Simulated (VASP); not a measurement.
## Rh: single point with r2SCAN

The system is Rh.

```
Rh
1.0
     2.71574    0.00000    0.00000
    -1.35787    2.35190    0.00000
     0.00000    0.00000    8.86517
Rh
4
Direct
  0.00000 0.00000 0.00000
  0.33333 0.66667 0.25000
  0.00000 0.00000 0.50000
  0.66667 0.33333 0.75000
```

This cell differs from its parent crystal: equal strain along all axes, cell held: +1.0 %.

- Program: VASP 6.6.1
- Task: single point
- Functional: r2SCAN
- Potentials or basis: VASP PAW PBE potentials, release 64 (Rh_pv)
- Cutoff: 520 eV
- k mesh: 24 × 24 × 6
- Occupations: gaussian, width 0.1 eV
- Spin: no spin polarisation

The pressure is -6.7 GPa and the band gap on the k mesh is zero (bands 30 and 31 overlap by 1.99 eV).

Stress tensor (GPa, compression positive):
```
-6.69  0.00  0.00
 0.00 -6.69  0.00
 0.00  0.00 -6.81
```

Levels at points of the mesh, in eV from the Fermi level:
| k point | band 27 | band 28 | band 29 | band 30 | band 31 | band 32 | band 33 | band 34 |
| --- | --- | --- | --- | --- | --- | --- | --- | --- |
| (0.00, 0.00, 0.00) | -2.60 | -1.47 | -1.47 | -0.87 | -0.87 | -0.37 | -0.37 | 0.40 |
| (0.50, 0.00, 0.00) | 0.53 | 0.58 | 0.64 | 0.81 | 0.83 | 0.87 | 1.42 | 2.46 |
| (0.00, 0.00, 0.50) | -1.16 | -1.16 | -1.16 | -1.16 | -1.00 | -1.00 | 0.06 | 0.06 |
| (0.50, 0.00, 0.50) | -0.14 | -0.14 | 0.56 | 0.56 | 0.79 | 0.79 | 2.97 | 2.97 |

It took 15 min on 1 thread of Intel(R) Xeon(R) 6975P-C (Granite Rapids) (shared host), peak memory 0.45 GiB.

Caveat: the cell differs from its parent crystal (equal strain along all axes, cell held: +1.0 %); the cell stands under tension; the PAW data sets were made with another functional, which shifts forces and pressure a little.
